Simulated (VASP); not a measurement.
# WS2 in VASP: notebook, part 3 of 3

VASP 6.6.1.

### Step 5. Single point, PBE+D3(BJ)

INCAR reads:

```
SYSTEM = WS2
PREC = Accurate ; ENCUT = 400
EDIFF = 1E-6 ; ISMEAR = 0
SIGMA = 0.05 ; LREAL = .False.
LASPH = .True. ; NELM = 120
ALGO = Normal ; ISIF = 2
LWAVE = .False. ; LCHARG = .True.
LDIPOL = .True. ; IDIPOL = 3
DIPOL = 0.5 0.5 0.389 ; GGA = PE
IVDW = 12 ; LELF = .True.
LVHAR = .True. ; LVACPOTAV = .True.
NBANDS = 35 ; GGA_COMPAT = .False.
NELMDL = -8
```

KPOINTS reads:

```
Automatic mesh
0
Gamma
  9 9 1
  0 0 0
```

POSCAR reads:

```
WS2
1.0
    3.1595945778      0.0000000000      0.0000000000
   -1.5797972889      2.7362891701      0.0000000000
    0.0000000000      0.0000000000     23.8037625957
W S
2 4
Direct
    0.0000000000      0.0000000000      0.2552512707
    0.0000000000      0.0000000000      0.5225149552
    0.3333333333      0.6666666667      0.3214567977
    0.3333333333      0.6666666667      0.1890457436
    0.3333333333      0.6666666667      0.5887204823
    0.3333333333      0.6666666667      0.4563094281
```

Potentials or basis: VASP PAW PBE potentials, release 64 (W_sv, S).

Run with:

```sh
cat potpaw_PBE.64/W_sv/POTCAR potpaw_PBE.64/S/POTCAR > POTCAR
mpirun -np 1 vasp_std > vasp.out
```

OUTCAR:

```text
SYSTEM = WS2
   PREC = Accurate
   ENCUT = 400
   EDIFF = 1E-6
   ISMEAR = 0
   LREAL = .False.
   LASPH = .True.
   NELM = 120
   ISIF = 2
   GGA = PE
   IVDW = 12
   NELMDL = -8
 IVDW          = 12

 ion  position               nearest neighbor table
   1  0.000  0.000  0.255-   3 2.41   3 2.41   3 2.41   4 2.41   4 2.41   4 2.41
   2  0.000  0.000  0.523-   5 2.41   6 2.41   5 2.41   6 2.41   5 2.41   6 2.41
   3  0.333  0.667  0.321-   1 2.41   1 2.41   1 2.41
   4  0.333  0.667  0.189-   1 2.41   1 2.41   1 2.41
   5  0.333  0.667  0.589-   2 2.41   2 2.41   2 2.41
   6  0.333  0.667  0.456-   2 2.41   2 2.41   2 2.41

  LATTYP: Found a hexagonal cell.
 ALAT       =     3.1595945778
 C/A-ratio  =     7.5338028375

  Lattice vectors:

 A1 = (   3.1595945778,   0.0000000000,   0.0000000000)
 A2 = (  -1.5797972889,   2.7362891701,   0.0000000000)
 A3 = (   0.0000000000,   0.0000000000,  23.8037625957)

Analysis of symmetry for initial positions (statically):
=====================================================================
 Subroutine PRICEL returns:
 Original cell was already a primitive cell.

 Routine SETGRP: Setting up the symmetry group for a
 hexagonal supercell.

 Subroutine GETGRP returns: Found 12 space group operations
 (whereof  6 operations were pure point group operations)
 out of a pool of 24 trial point group operations.

The static configuration has the point symmetry C_3v.
 The point group associated with its full space group is D_3h.

Analysis of symmetry for dynamics (positions and initial velocities):
=====================================================================
 Subroutine PRICEL returns:
 Original cell was already a primitive cell.

 Routine SETGRP: Setting up the symmetry group for a
 hexagonal supercell.

 Subroutine GETGRP returns: Found 12 space group operations
 (whereof  6 operations were pure point group operations)
 out of a pool of 24 trial point group operations.

The dynamic configuration has the point symmetry C_3v.
 The point group associated with its full space group is D_3h.

 Subroutine INISYM returns: Found 12 space group operations
 (whereof  6 operations are pure point group operations),
 and found     1 'primitive' translations

----------------------------------------------------------------------------------------

                                     Primitive cell

  volume of cell :     205.7970

  direct lattice vectors                    reciprocal lattice vectors
     3.159594578  0.000000000  0.000000000     0.316496302  0.182729225  0.000000000
    -1.579797289  2.736289170  0.000000000     0.000000000  0.365458450  0.000000000
     0.000000000  0.000000000 23.803762596     0.000000000  0.000000000  0.042010165

  length of vectors
     3.159594578  3.159594578 23.803762596     0.365458450  0.365458450  0.042010165

  position of ions in fractional coordinates (direct lattice)
     0.000000000  0.000000000  0.255251271
     0.000000000  0.000000000  0.522514955
     0.333333333  0.666666667  0.321456798
     0.333333333  0.666666667  0.189045744
     0.333333333  0.666666667  0.588720482
     0.333333333  0.666666667  0.456309428

  ion indices of the primitive-cell ions
   primitive index   ion index
                 1           1
                 2           2
[... 43 lines left out ...]
  0.333333  0.222222  0.000000     12.000000
  0.333333  0.333333  0.000000      2.000000
   k-points           NKPTS =     12   k-points in BZ     NKDIM =     12   number of bands    NBANDS=     35
   number of dos      NEDOS =    301   number of ions     NIONS =      6
   total plane-waves  NPLWV =  92160
   dimension x,y,z NGX =    24 NGY =   24 NGZ =  160
   dimension x,y,z NGXF=    48 NGYF=   48 NGZF=  320
   ions per type =               2   4
   NGX,Y,Z   is equivalent  to a cutoff of  12.63, 12.63, 11.17 a.u.
   NGXF,Y,Z  is equivalent  to a cutoff of  25.26, 25.26, 22.35 a.u.
 SYSTEM =  WS2
   PREC   = accura    normal or accurate (medium, high low for compatibility)
   ISTART =      0    job   : 0-new  1-cont  2-samecut
   ICHARG =      2    charge: 1-file 2-atom 10-const
   ISPIN  =      1    spin polarized calculation?
   LNONCOLLINEAR =      F non collinear calculations
   LSORBIT =      F    spin-orbit coupling
   LASPH  =      T    aspherical Exc in radial PAW
   ENCUT  =  400.0 eV  29.40 Ry    5.42 a.u.   5.15  5.15 38.82*2*pi/ulx,y,z
   NELM   =    120;   NELMIN=  2; NELMDL= -8     # of ELM steps
   EDIFF  = 0.1E-05   stopping-criterion for ELM
   LREAL  =      F    real-space projection
   EDIFFG = 0.1E-04   stopping-criterion for IOM
   NSW    =      0    number of steps for IOM
   IBRION =     -1    ionic relax: 0-MD 1-quasi-New 2-CG
   NFREE  =      0    steps in history (QN), initial steepest desc. (CG)
   ISIF   =      2    stress and relaxation
   ISYM   =      2    0-nonsym 1-usesym 2-fastsym
   POTIM  = 0.5000    time-step for ionic-motion
   TEBEG  =    0.0;   TEEND  =   0.0 temperature during run
   PSTRESS=    0.0 pullay stress
   NELECT =      52.0000    total number of electrons
   NUPDOWN=      -1.0000    fix difference up-down
   EMIN   =  10.00;   EMAX   =-10.00  energy-range for DOS
   EFERMI =   0.00;   METHOD = LEGACY
   ISMEAR =     0;   SIGMA  =   0.05  broadening in eV -4-tet -1-fermi 0-gaus
   EFERMI_NEDOS =   21; number of points for ismear=-14 and -15
   IALGO  =     38    algorithm
   IMIX   =      4    mixing-type and parameters
     AMIX     =   0.40;   BMIX     =  1.00
     AMIX_MAG =   1.60;   BMIX_MAG =  1.00
  volume/ion in A,a.u.               =      34.30       231.46
  Fermi-wavevector in a.u.,A,eV,Ry     =   1.034974  1.955818 14.574181  1.071172
  Thomas-Fermi vector in A             =   2.169295
   LORBIT       =      0    0 simple, 1 ext, 2 COOP (PROOUT), +10 PAW based schemes
   GGA     = PE    functional components
   LHFCALC =     F    Hartree Fock is set to
   AEXX    =    0.0000 exact exchange contribution
   IVDW    =    12    specifies the selected vdW correction
   LEPSILON=     F    determine dielectric tensor
   LRPA    =     F    only Hartree local field effects (RPA)
 non-spin polarized calculation
 Gauss-broadening in eV      SIGMA  =   0.05
  energy-cutoff  :      400.00
  volume of cell :      205.80
 maximum number of plane-waves:      3765
 NGX is ok and might be reduce to    24
   NGX = 11   NGY = 11   NGZ = 77

 dipolmoment           0.000000      0.000000      0.000057 electrons x Angstroem

 number of electron      51.9999994 magnetization

 dipolmoment           0.000000      0.000000     -0.000002 electrons x Angstroem

 Free energy of the ion-electron system (eV)
  ---------------------------------------------------
  ext. energy  EPLUGINS =         0.00000000
  ---------------------------------------------------
  free energy    TOTEN  =       -47.20329529 eV

  energy without entropy =      -47.20329529  energy(sigma->0) =      -47.20329529

 E-fermi :   1.4370     XC(G=0):  -6.1230

 val. band max:        1.1692748456   @ k =   0.0000   0.0000   0.0000
 cond. band min:       2.6935002636   @ k =   0.2222   0.1111   0.0000
 fundamental gap:      1.5242254180
 Fermi energy:         1.4370338548

 k-point     1 :       0.0000    0.0000    0.0000
  band No.  band energies     occupation
      1     -73.1855      2.00000
      2     -73.1854      2.00000
      3     -37.4396      2.00000
      4     -37.4396      2.00000
      5     -37.2609      2.00000
      6     -37.2609      2.00000
[... 445 lines left out ...]
     34       6.6554      0.00000
     35       6.9011      0.00000

------------------------ aborting loop because EDIFF is reached ----------------------------------------

 Edisp (eV)   -2.15594

 E8    (eV) :    -0.9356

  FORCE on cell =-STRESS in cart. coord.  units (eV):
  Direction    XX          YY          ZZ          XY          YZ          ZX
  --------------------------------------------------------------------------------------
  -------------------------------------------------------------------------------------
  Total      -0.23271    -0.23271     0.66003     0.00000     0.00000     0.00000
  in kB      -1.81169    -1.81169     5.13850     0.00000     0.00000     0.00000
  external pressure =        0.51 kB  Pullay stress =        0.00 kB

 VOLUME and BASIS-vectors are now :
 -----------------------------------------------------------------------------
  energy-cutoff  :      400.00
  volume of cell :      205.80
      direct lattice vectors                 reciprocal lattice vectors
     3.159594578  0.000000000  0.000000000     0.316496302  0.182729225  0.000000000
    -1.579797289  2.736289170  0.000000000     0.000000000  0.365458450  0.000000000
     0.000000000  0.000000000 23.803762596     0.000000000  0.000000000  0.042010165

 POSITION                                       TOTAL-FORCE (eV/Angst)
 -----------------------------------------------------------------------------------
      0.00000      0.00000      6.07594         0.000000     -0.000000      0.009575
      0.00000      0.00000     12.43782         0.000000     -0.000000     -0.009575
     -0.00000      1.82419      7.65188         0.000000      0.000000     -0.237031
     -0.00000      1.82419      4.50000        -0.000000      0.000000     -0.004020
     -0.00000      1.82419     14.01376        -0.000000      0.000000      0.004020
     -0.00000      1.82419     10.86188         0.000000      0.000000      0.237031
 -----------------------------------------------------------------------------------
    total drift:                                0.000000     -0.000000     -0.000111

  FREE ENERGIE OF THE ION-ELECTRON SYSTEM (eV)
  ---------------------------------------------------
  free  energy   TOTEN  =       -49.3592314883 eV

  energy  without entropy=      -49.3592314883  energy(sigma->0) =      -49.35923149

 vacuum level on the upper side and lower side of the slab         6.481         6.481
```

Run time: 61 s. Hardware: 1 thread of Intel Xeon Platinum 8559C (Emerald Rapids), shared host; peak memory 0.3 GiB.

What came out:

```yaml
Free_energy: -49.3592 eV
Largest_force: 0.237 eV/Å
Band_gap_on_the_k_mesh: 1.52 eV, indirect (least direct gap 1.89 eV)
Dispersion_energy_per_atom: -0.359 eV
```

Forces in eV/Å, atoms in the order of the input:
```
W    0.000  0.000  0.010
W    0.000  0.000 -0.010
S    0.000  0.000 -0.237
S    0.000  0.000 -0.004
S    0.000  0.000  0.004
S    0.000  0.000  0.237
```

Caveat: spin-orbit coupling is left out, which moves the levels of the heavy elements.

### Step 6. Single point, PBE+D3(BJ)

INCAR reads:

```
SYSTEM = WS2
  PREC = Accurate
  ENCUT = 400
  EDIFF = 1E-6
  ISMEAR = 0
  SIGMA = 0.05
  LREAL = .False.
  LASPH = .True.
  NELM = 120
  ALGO = Normal
  ISIF = 2
  LWAVE = .False.
  LCHARG = .True.
  LDIPOL = .True.
  IDIPOL = 3
  DIPOL = 0.5 0.5 0.400
  GGA = PE
  IVDW = 12
  LELF = .True.
  LVHAR = .True.
  LVACPOTAV = .True.
  NBANDS = 35
  GGA_COMPAT = .False.
  NELMDL = -8
```

KPOINTS is that of step 5.

POSCAR reads:

```
WS2
1.0
    3.1595945778      0.0000000000      0.0000000000
   -1.5797972889      2.7362891701      0.0000000000
    0.0000000000      0.0000000000     23.8037625957
W S
2 4
Direct
    0.0000000000      0.0000000000      0.2552512707
    0.0000000000      0.0000000000      0.5447803428
    0.3333333333      0.6666666667      0.3214567977
    0.3333333333      0.6666666667      0.1890457436
    0.3333333333      0.6666666667      0.6109858699
    0.3333333333      0.6666666667      0.4785748157
```

Potentials or basis: VASP PAW PBE potentials, release 64 (W_sv, S).

Run with:

```sh
cat potpaw_PBE.64/W_sv/POTCAR potpaw_PBE.64/S/POTCAR > POTCAR
mpirun -np 1 vasp_std > vasp.out
```

Run time: 56 s. Hardware: 1 thread of Intel Xeon Platinum 8559C (Emerald Rapids), shared host; peak memory 0.3 GiB.

Results (log left out):

```yaml
Free_energy: -49.3816 eV
Largest_force: 0.033 eV/Å
Band_gap_on_the_k_mesh: 1.82 eV, indirect (least direct gap 1.91 eV)
Dispersion_energy_per_atom: -0.344 eV
```

Forces in eV/Å, atoms in the order of the input:
```
W    0.000  0.000  0.033
W    0.000  0.000 -0.033
S    0.000  0.000  0.029
S    0.000  0.000  0.000
S    0.000  0.000  0.000
S    0.000  0.000 -0.029
```

Levels at points of the mesh, in eV from the valence-band top:
```
           k point  band 22  band 23  band 24  band 25  band 26  band 27  band 28  band 29  band 30  band 31
(0.00, 0.00, 0.00)    -1.67    -1.67    -1.67    -0.40     0.00     2.82     2.82     2.84     2.84     2.95
```

Caveat: spin-orbit coupling is left out, which moves the levels of the heavy elements.

### Step 7. Single point, PBE+D3(BJ)

INCAR reads:

```
PREC = Accurate
ENCUT = 400
EDIFF = 1E-6
ISMEAR = 0
SIGMA = 0.05
LREAL = False
LASPH = True
NELM = 120
ALGO = Normal
ISIF = 2
LWAVE = False
LCHARG = True
LDIPOL = True
IDIPOL = 3
DIPOL = 0.5 0.5 0.421
GGA = PE
IVDW = 12
LELF = True
LVHAR = True
LVACPOTAV = True
NBANDS = 35
GGA_COMPAT = False
NELMDL = -8
```

KPOINTS reads:

```
Automatic mesh
0
Gamma
  9 9 1
```

POSCAR reads:

```
WS2
1.0
    3.1595945778      0.0000000000      0.0000000000
   -1.5797972889      2.7362891701      0.0000000000
    0.0000000000      0.0000000000     23.8037625957
W S
2 4
Direct
    0.0000000000      0.0000000000      0.2552512707
    0.0000000000      0.0000000000      0.5867905080
    0.3333333333      0.6666666667      0.3214567977
    0.3333333333      0.6666666667      0.1890457436
    0.3333333333      0.6666666667      0.6529960351
    0.3333333333      0.6666666667      0.5205849810
```

Potentials or basis: VASP PAW PBE potentials, release 64 (W_sv, S).

Run with:

```sh
cat potpaw_PBE.64/W_sv/POTCAR potpaw_PBE.64/S/POTCAR > POTCAR
mpirun -np 1 vasp_std > vasp.out
```

OUTCAR:

```text
PREC = Accurate
   ENCUT = 400
   EDIFF = 1E-6
   ISMEAR = 0
   LREAL = False
   LASPH = True
   NELM = 120
   ISIF = 2
   GGA = PE
   IVDW = 12
   NELMDL = -8
 IVDW          = 12

 ion  position               nearest neighbor table
   1  0.000  0.000  0.255-   3 2.41   3 2.41   3 2.41   4 2.41   4 2.41   4 2.41
   2  0.000  0.000  0.587-   6 2.41   6 2.41   6 2.41   5 2.41   5 2.41   5 2.41
   3  0.333  0.667  0.321-   1 2.41   1 2.41   1 2.41
   4  0.333  0.667  0.189-   1 2.41   1 2.41   1 2.41
   5  0.333  0.667  0.653-   2 2.41   2 2.41   2 2.41
   6  0.333  0.667  0.521-   2 2.41   2 2.41   2 2.41

  LATTYP: Found a hexagonal cell.
 ALAT       =     3.1595945778
 C/A-ratio  =     7.5338028375
[... 656 lines left out ...]
  Total      -0.12851    -0.12851    -0.45985     0.00000     0.00000     0.00000
  in kB      -1.00049    -1.00049    -3.58001     0.00000     0.00000     0.00000
  external pressure =       -1.86 kB  Pullay stress =        0.00 kB

 VOLUME and BASIS-vectors are now :
 -----------------------------------------------------------------------------
  energy-cutoff  :      400.00
  volume of cell :      205.80
      direct lattice vectors                 reciprocal lattice vectors
     3.159594578  0.000000000  0.000000000     0.316496302  0.182729225  0.000000000
    -1.579797289  2.736289170  0.000000000     0.000000000  0.365458450  0.000000000
     0.000000000  0.000000000 23.803762596     0.000000000  0.000000000  0.042010165

 POSITION                                       TOTAL-FORCE (eV/Angst)
 -----------------------------------------------------------------------------------
      0.00000      0.00000      6.07594         0.000000      0.000000      0.021692
      0.00000      0.00000     13.96782        -0.000000      0.000000     -0.021692
     -0.00000      1.82419      7.65188         0.000000      0.000000      0.048172
     -0.00000      1.82419      4.50000        -0.000000     -0.000000     -0.002295
     -0.00000      1.82419     15.54376        -0.000000     -0.000000      0.002295
     -0.00000      1.82419     12.39188        -0.000000      0.000000     -0.048172
 -----------------------------------------------------------------------------------
    total drift:                                0.000000     -0.000000     -0.000533

  FREE ENERGIE OF THE ION-ELECTRON SYSTEM (eV)
  ---------------------------------------------------
  free  energy   TOTEN  =       -49.3018400340 eV

  energy  without entropy=      -49.3018400340  energy(sigma->0) =      -49.30184003

 vacuum level on the upper side and lower side of the slab         6.466         6.466
```

OSZICAR:

```text
N       E                     dE             d eps       ncg     rms          rms(c)
DAV:   1     0.422943519500E+03    0.42294E+03   -0.24801E+04  1000   0.109E+03
DAV:   2    -0.217595698492E+02   -0.44470E+03   -0.43261E+03  1065   0.315E+02
DAV:   3    -0.492413214297E+02   -0.27482E+02   -0.27182E+02  1077   0.785E+01
[... 17 lines left out ...]
DAV:  21    -0.473364048864E+02   -0.39026E-04   -0.21254E-06   740   0.102E-02    0.442E-03
DAV:  22    -0.473364225304E+02   -0.17644E-04   -0.82013E-07   693   0.477E-03    0.337E-03
DAV:  23    -0.473364359033E+02   -0.13373E-04   -0.49784E-07   697   0.346E-03    0.137E-03
DAV:  24    -0.473364389323E+02   -0.30290E-05   -0.19316E-07   615   0.173E-03    0.115E-03
DAV:  25    -0.473364394501E+02   -0.51787E-06   -0.45604E-08   525   0.974E-04
   1 F= -.49301840E+02 E0= -.49301840E+02  d E =-.401668E-15
```

Wall time 55 s (1 thread of Intel Xeon Platinum 8559C (Emerald Rapids), shared host); peak memory 0.3 GiB.

What came out:

```
Free energy                : -49.3018 eV
Largest force              : 0.048 eV/Å
Band gap on the k mesh     : 1.92 eV, direct
Dispersion energy per atom : -0.328 eV
```

Forces on the atoms (eV/Å):
```
W    0.000  0.000  0.022
W    0.000  0.000 -0.022
S    0.000  0.000  0.048
S    0.000  0.000 -0.002
S    0.000  0.000  0.002
S    0.000  0.000 -0.048
```

Caveat: spin-orbit coupling is left out, which moves the levels of the heavy elements.
